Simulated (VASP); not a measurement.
# MnSi (P2_13) in VASP: single point with LDA

Aim: the single point of MnSi with LDA.

Program: VASP 6.6.1. These are calculated values, not measurements. Logs are shortened: lines on timing, memory, paths and dates and some standing lists are left out, and cuts for length are marked.

**1. The cell of the first run**

The structure is cubic, space group P2_13 (No. 198). The conventional cell has a = 4.431 Å, b = 4.431 Å, c = 4.431 Å, α = 90.00°, β = 90.00°, γ = 90.00°. Within 3.0 Å of Mn (site symmetry 3) lie 7 Si at 2.24 to 2.47 Å and 6 Mn at 2.72 Å. Within 3.0 Å of Si (site symmetry 3) lie 7 Mn at 2.24 to 2.47 Å and 6 Si at 2.74 Å.

**2. Single point, LDA, collinear spin, ferrimagnetic start**

Input file INCAR:

```
  PREC = Accurate
  ENCUT = 520
  EDIFF = 1E-7
  ISMEAR = 0
  SIGMA = 0.05
  LREAL = F
  LASPH = T
  NELM = 150
  ALGO = Normal
  ISIF = 2
  LWAVE = F
  LCHARG = T
  ISPIN = 2
  MAGMOM = 3.5 3.5 3.5 -3.5 0 0 0 0
  LORBIT = 11
  LMAXMIX = 4
  GGA = CA
  LVHAR = T
  NBANDS = 48
  KPAR = 4
```

Input file KPOINTS:

```
regular mesh
0
Gamma
  8 8 8
```

Input file POSCAR:

```
MnSi
1.0
    4.4307073848      0.0000000000      0.0000000000
    0.0000000000      4.4307073848      0.0000000000
    0.0000000000      0.0000000000      4.4307073848
Mn Si
4 4
Direct
    0.1372428116      0.1372428116      0.1372428116
    0.3627571884      0.8627571884      0.6372428116
    0.6372428116      0.3627571884      0.8627571884
    0.8627571884      0.6372428116      0.3627571884
    0.8453577797      0.8453577797      0.8453577797
    0.6546422203      0.1546422203      0.3453577797
    0.3453577797      0.6546422203      0.1546422203
    0.1546422203      0.3453577797      0.6546422203
```

Potentials or basis: VASP PAW LDA potentials, release 64 (Mn_pv, Si).

Started as:

```console
cat potpaw_LDA.64/Mn_pv/POTCAR potpaw_LDA.64/Si/POTCAR > POTCAR
mpirun -np 4 vasp_std > vasp.out
```

OUTCAR:

```text
PREC = Accurate
   ENCUT = 520
   EDIFF = 1E-7
   ISMEAR = 0
   LREAL = F
   LASPH = T
   NELM = 150
   ISIF = 2
   ISPIN = 2
   LORBIT = 11
   GGA = CA

 ion  position               nearest neighbor table
   1  0.137  0.137  0.137-   5 2.24   7 2.33   8 2.33   6 2.33   7 2.47   8 2.47   6 2.47   2 2.72
                             3 2.72   2 2.72   3 2.72   4 2.72   4 2.72
   2  0.363  0.863  0.637-   6 2.24   7 2.33   8 2.33   5 2.33   7 2.47   8 2.47   5 2.47   1 2.72
                             1 2.72   4 2.72   4 2.72   3 2.72   3 2.72
   3  0.637  0.363  0.863-   7 2.24   6 2.33   5 2.33   8 2.33   8 2.47   6 2.47   5 2.47   4 2.72
                             1 2.72   4 2.72   1 2.72   2 2.72   2 2.72
   4  0.863  0.637  0.363-   8 2.24   6 2.33   5 2.33   7 2.33   6 2.47   5 2.47   7 2.47   3 2.72
                             2 2.72   2 2.72   3 2.72   1 2.72   1 2.72
   5  0.845  0.845  0.845-   1 2.24   3 2.33   4 2.33   2 2.33   3 2.47   4 2.47   2 2.47   6 2.74
                             7 2.74   8 2.74   6 2.74   8 2.74   7 2.74
   6  0.655  0.155  0.345-   2 2.24   3 2.33   4 2.33   1 2.33   3 2.47   4 2.47   1 2.47   8 2.74
                             5 2.74   5 2.74   7 2.74   7 2.74   8 2.74
   7  0.345  0.655  0.155-   3 2.24   2 2.33   1 2.33   4 2.33   4 2.47   2 2.47   1 2.47   8 2.74
                             5 2.74   8 2.74   6 2.74   6 2.74   5 2.74
   8  0.155  0.345  0.655-   4 2.24   2 2.33   1 2.33   3 2.33   2 2.47   1 2.47   3 2.47   7 2.74
                             5 2.74   7 2.74   5 2.74   6 2.74   6 2.74

  LATTYP: Found a simple cubic cell.
 ALAT       =     4.4307073848

  Lattice vectors:

 A1 = (   4.4307073848,   0.0000000000,   0.0000000000)
 A2 = (   0.0000000000,   4.4307073848,   0.0000000000)
 A3 = (   0.0000000000,   0.0000000000,   4.4307073848)

Analysis of symmetry for initial positions (statically):
=====================================================================
 Subroutine PRICEL returns:
 Original cell was already a primitive cell.

 Routine SETGRP: Setting up the symmetry group for a
 simple cubic supercell.

 Subroutine GETGRP returns: Found 12 space group operations
 (whereof  3 operations were pure point group operations)
 out of a pool of 48 trial point group operations.

The static configuration has the point symmetry C_3 .
 The point group associated with its full space group is T   .

Analysis of symmetry for dynamics (positions and initial velocities):
=====================================================================
 Subroutine PRICEL returns:
 Original cell was already a primitive cell.

 Routine SETGRP: Setting up the symmetry group for a
 simple cubic supercell.

 Subroutine GETGRP returns: Found 12 space group operations
 (whereof  3 operations were pure point group operations)
 out of a pool of 48 trial point group operations.

The dynamic configuration has the point symmetry C_3 .
 The point group associated with its full space group is T   .

Analysis of structural, dynamic, and magnetic symmetry:
=====================================================================
 Subroutine PRICEL returns:
 Original cell was already a primitive cell.

 Routine SETGRP: Setting up the symmetry group for a
 simple cubic supercell.

 Subroutine GETGRP returns: Found  3 space group operations
 (whereof  1 operations were pure point group operations)
 out of a pool of 48 trial point group operations.

The overall configuration has the point symmetry C_1 .
 The point group associated with its full space group is C_3 .

 Subroutine INISYM returns: Found  3 space group operations
 (whereof  1 operations are pure point group operations),
 and found     1 'primitive' translations

----------------------------------------------------------------------------------------

                                     Primitive cell

  volume of cell :      86.9800

  direct lattice vectors                    reciprocal lattice vectors
     4.430707385  0.000000000  0.000000000     0.225697595  0.000000000  0.000000000
     0.000000000  4.430707385  0.000000000     0.000000000  0.225697595  0.000000000
     0.000000000  0.000000000  4.430707385     0.000000000  0.000000000  0.225697595

  length of vectors
     4.430707385  4.430707385  4.430707385     0.225697595  0.225697595  0.225697595

  position of ions in fractional coordinates (direct lattice)
     0.137242812  0.137242812  0.137242812
     0.362757188  0.862757188  0.637242812
     0.637242812  0.362757188  0.862757188
     0.862757188  0.637242812  0.362757188
[... 80 lines left out ...]
   ICHARG =      2    charge: 1-file 2-atom 10-const
   ISPIN  =      2    spin polarized calculation?
   LNONCOLLINEAR =      F non collinear calculations
   LSORBIT =      F    spin-orbit coupling
   LASPH  =      T    aspherical Exc in radial PAW
   ENCUT  =  520.0 eV  38.22 Ry    6.18 a.u.   8.24  8.24  8.24*2*pi/ulx,y,z
   NELM   =    150;   NELMIN=  2; NELMDL= -5     # of ELM steps
   EDIFF  = 0.1E-06   stopping-criterion for ELM
   LREAL  =      F    real-space projection
   EDIFFG = 0.1E-05   stopping-criterion for IOM
   NSW    =      0    number of steps for IOM
   IBRION =     -1    ionic relax: 0-MD 1-quasi-New 2-CG
   NFREE  =      0    steps in history (QN), initial steepest desc. (CG)
   ISIF   =      2    stress and relaxation
   ISYM   =      2    0-nonsym 1-usesym 2-fastsym
   POTIM  = 0.5000    time-step for ionic-motion
   TEBEG  =    0.0;   TEEND  =   0.0 temperature during run
   PSTRESS=    0.0 pullay stress
   NELECT =      68.0000    total number of electrons
   NUPDOWN=      -1.0000    fix difference up-down
   EMIN   =  10.00;   EMAX   =-10.00  energy-range for DOS
   EFERMI =   0.00;   METHOD = LEGACY
   ISMEAR =     0;   SIGMA  =   0.05  broadening in eV -4-tet -1-fermi 0-gaus
   EFERMI_NEDOS =   21; number of points for ismear=-14 and -15
   IALGO  =     38    algorithm
   IMIX   =      4    mixing-type and parameters
     AMIX     =   0.40;   BMIX     =  1.00
     AMIX_MAG =   1.60;   BMIX_MAG =  1.00
  volume/ion in A,a.u.               =      10.87        73.37
  Fermi-wavevector in a.u.,A,eV,Ry     =   1.508128  2.849948 30.945752  2.274449
  Thomas-Fermi vector in A             =   2.618623
   LORBIT       =     11    0 simple, 1 ext, 2 COOP (PROOUT), +10 PAW based schemes
   GGA     = CA    functional components
   LHFCALC =     F    Hartree Fock is set to
   AEXX    =    0.0000 exact exchange contribution
   IVDW    =     0    specifies the selected vdW correction
   LEPSILON=     F    determine dielectric tensor
   LRPA    =     F    only Hartree local field effects (RPA)
 spin polarized calculation
 Gauss-broadening in eV      SIGMA  =   0.05
  energy-cutoff  :      520.00
  volume of cell :       86.98
 maximum number of plane-waves:      2360
 NGX is ok and might be reduce to    36

 number of electron      67.9999980 magnetization       1.6791659

 Free energy of the ion-electron system (eV)
  ---------------------------------------------------
  ext. energy  EPLUGINS =         0.00000000
  ---------------------------------------------------
  free energy    TOTEN  =       -68.77280842 eV

  energy without entropy =      -68.76367511  energy(sigma->0) =      -68.76824176

 E-fermi :  11.7581     XC(G=0): -13.3289

 val. band max:       11.7545907031   @ k =   0.3750   0.0000   0.3750
 cond. band min:      11.7614815571   @ k =   0.2500  -0.3750   0.2500
 fundamental gap:      0.0068908539
 Fermi energy:        11.7580997790

 spin component 1

 k-point     1 :       0.0000    0.0000    0.0000
  band No.  band energies     occupation
      1     -35.8226      1.00000
      2     -35.8226      1.00000
      3     -35.8226      1.00000
      4     -35.7492      1.00000
      5     -35.7492      1.00000
      6     -35.7492      1.00000
[... 1165 lines left out ...]
     45      16.3709      0.00000
     46      16.3709      0.00000

 [... further k-points ...]

 spin component 2

 k-point     1 :       0.0000    0.0000    0.0000
  band No.  band energies     occupation
      1     -35.3950      1.00000
      2     -35.3950      1.00000
      3     -35.3950      1.00000
      4     -35.3536      1.00000
      5     -35.3535      1.00000
      6     -35.3535      1.00000
[... 1165 lines left out ...]
     45      16.5346      0.00000
     46      16.5346      0.00000

 [... further k-points ...]

 [bands above 46 left out]

------------------------ aborting loop because EDIFF is reached ----------------------------------------

  FORCE on cell =-STRESS in cart. coord.  units (eV):
  Direction    XX          YY          ZZ          XY          YZ          ZX
  --------------------------------------------------------------------------------------
  -------------------------------------------------------------------------------------
  Total       -0.4687928     -0.4687928     -0.4687928     -0.0000037     -0.0000037      0.0000037
  in kB       -8.6351987     -8.6351987     -8.6351987     -0.0000683     -0.0000683      0.0000683
  external PRESSURE =      -8.6351987 kB  Pullay stress =       0.0000000 kB

 VOLUME and BASIS-vectors are now :
 -----------------------------------------------------------------------------
  energy-cutoff  :      520.00
  volume of cell :       86.98
      direct lattice vectors                 reciprocal lattice vectors
     4.430707385  0.000000000  0.000000000     0.225697595  0.000000000  0.000000000
     0.000000000  4.430707385  0.000000000     0.000000000  0.225697595  0.000000000
     0.000000000  0.000000000  4.430707385     0.000000000  0.000000000  0.225697595

 POSITION                                       TOTAL-FORCE (eV/Angst)
 -----------------------------------------------------------------------------------
      0.60808      0.60808      0.60808         0.020175      0.020190      0.020198
      1.60727      3.82262      2.82344        -0.020190     -0.020198      0.020175
      2.82344      1.60727      3.82262         0.020198     -0.020175     -0.020190
      3.82262      2.82344      1.60727        -0.020177      0.020177     -0.020177
      3.74553      3.74553      3.74553         0.007352      0.007344      0.007350
      2.90053      0.68517      1.53018        -0.007344     -0.007350      0.007352
      1.53018      2.90053      0.68517         0.007350     -0.007352     -0.007344
      0.68517      1.53018      2.90053        -0.007363      0.007363     -0.007363
 -----------------------------------------------------------------------------------
    total drift:                               -0.000008      0.000008     -0.000007

  FREE ENERGIE OF THE ION-ELECTRON SYSTEM (eV)
  ---------------------------------------------------
  free  energy   TOTEN  =       -68.7728084186 eV

  energy  without entropy=      -68.7636751101  energy(sigma->0) =      -68.76824176

 total charge

# of ion       s       p       d       tot
------------------------------------------
    1        0.355   6.422   5.387  12.164
    2        0.355   6.422   5.387  12.164
    3        0.355   6.422   5.387  12.164
    4        0.355   6.422   5.387  12.164
    5        0.752   0.948   0.000   1.700
    6        0.752   0.948   0.000   1.700
    7        0.752   0.948   0.000   1.700
    8        0.752   0.948   0.000   1.700
--------------------------------------------------
tot          4.426  29.481  21.549  55.456

 magnetization (x)

# of ion       s       p       d       tot
------------------------------------------
    1       -0.000   0.002   0.431   0.433
    2       -0.000   0.002   0.431   0.433
    3       -0.000   0.002   0.431   0.433
    4       -0.000   0.002   0.431   0.433
    5       -0.004  -0.011   0.000  -0.015
    6       -0.004  -0.011   0.000  -0.015
    7       -0.004  -0.011   0.000  -0.015
    8       -0.004  -0.011   0.000  -0.015
--------------------------------------------------
tot         -0.017  -0.039   1.725   1.669
```

Wall time 3.8 min (4 MPI ranks of Oxide Virtual Turin-like, shared host); peak memory 0.52 GiB.

Results:

```
Free energy                                           : -68.7728 eV
Pressure                                              : -0.9 GPa
Largest force                                         : 0.035 eV/Å
Net moment                                            : 1.68 μB per cell
Site moments                                          : Mn +0.43; Si -0.01 μB
Valence electrons inside the program's atomic spheres : Mn 12.16; Si 1.70
```

Forces in eV/Å, atoms in the order of the input:
```
Mn   0.020  0.020  0.020
Mn  -0.020 -0.020  0.020
Mn   0.020 -0.020 -0.020
Mn  -0.020  0.020 -0.020
Si   0.007  0.007  0.007
Si  -0.007 -0.007  0.007
Si   0.007 -0.007 -0.007
Si  -0.007  0.007 -0.007
```
